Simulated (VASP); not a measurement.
Write the native input for VASP 6.6.1 that does the following.

| Property | Result |
| --- | --- |
| Task | single point |
| Functional | r2SCAN |
| Potentials or basis | VASP PAW PBE potentials, release 64 (As, Ta_pv) |
| Cutoff | 550 eV |
| k mesh | 4 × 4 × 4, shifted |
| Occupations | fermi-dirac, width 0.1 eV |
| Spin | no spin polarisation |
| Dipole correction | no |
| Further INCAR settings | ALGO = Normal; EDIFF = 1e-06; NBANDS = 21 |

Crystal: TaAs3.

```
As Ta
1.0
     4.31328    0.03021    0.01996
     0.03021    4.22180   -0.02123
     0.01996   -0.02123    4.33233
As Ta
3 1
Direct
  0.06093 0.67038 0.60186
  0.41072 0.09774 0.38148
  0.63515 0.45124 0.95237
  0.91973 0.95211 0.10268
```

These files were run (other wordings do the same):

POSCAR

```
TaAs3
1.0
    4.3132790000      0.0302090000      0.0199580000
    0.0302090000      4.2217970000     -0.0212270000
    0.0199580000     -0.0212270000      4.3323310000
As Ta
3 1
Direct
    1.0609285849      0.6703825760      0.6018606093
    0.4107235540      0.0977413302      0.3814800430
    0.6351458209      0.4512405354      0.9523679491
    0.9197280403      0.9521135585      0.1026793985
```

INCAR.step1

```
SYSTEM = TaAs3
ALGO     = Normal         ! electronic algorithm
EDIFF    = 1E-5           ! SCF threshold, eV
ENCUT    = 550            ! plane-wave cutoff, eV
GGA      = PE             ! functional
GGA_COMPAT= .FALSE.      
ISMEAR   = -1             ! smearing method
LASPH    = .TRUE.         ! aspherical terms in the spheres
LCHARG   = .FALSE.        ! write CHGCAR
LREAL    = .FALSE.        ! projectors in reciprocal space
LWAVE    = .TRUE.         ! write WAVECAR
NBANDS   = 21             ! bands
NELM     = 120            ! most SCF steps
PREC     = Accurate       ! precision mode
SIGMA    = 0.1            ! smearing width, eV
```

INCAR.step2

```
SYSTEM = TaAs3
ALGO     = Normal         ! electronic algorithm
EDIFF    = 1E-6           ! SCF threshold, eV
ENCUT    = 550            ! plane-wave cutoff, eV
GGA_COMPAT= .FALSE.      
ISIF     = 2              ! what is computed and relaxed
ISMEAR   = -1             ! smearing method
ISTART   = 1            
LASPH    = .TRUE.         ! aspherical terms in the spheres
LCHARG   = .FALSE.        ! write CHGCAR
LMIXTAU  = .TRUE.       
LREAL    = .FALSE.        ! projectors in reciprocal space
LWAVE    = .FALSE.        ! write WAVECAR
METAGGA  = R2SCAN         ! meta-GGA
NBANDS   = 21             ! bands
NELM     = 120            ! most SCF steps
PREC     = Accurate       ! precision mode
SIGMA    = 0.1            ! smearing width, eV
```

KPOINTS

```
Automatic mesh
0
Gamma
  4 4 4
  0.5 0 0.5
```

Potentials or basis: VASP PAW PBE potentials, release 64 (As, Ta_pv).

Run with:

```sh
$ cat potpaw_PBE.64/As/POTCAR potpaw_PBE.64/Ta_pv/POTCAR > POTCAR
$ cp INCAR.step1 INCAR
$ mpirun -np 1 vasp_std > vasp.out
$ cp INCAR.step2 INCAR
$ mpirun -np 1 vasp_std > vasp.out
```

Results of the run:

```yaml
Pressure: 12.3 GPa
Largest_force: 0.030 eV/Å
Band_gap_on_the_k_mesh: zero (bands 13 and 14 overlap by 1.10 eV)
```

Caveat: the k points lie up to 0.37 Å⁻¹ apart, too coarse for converged energies and pressures of a metal; the PAW data sets were made with another functional, which shifts forces and pressure a little; spin-orbit coupling is left out, which moves the levels of the heavy elements.

Wall time 4.5 min on 1 thread of Intel Xeon 8259CL (shared host), peak memory 0.24 GiB.
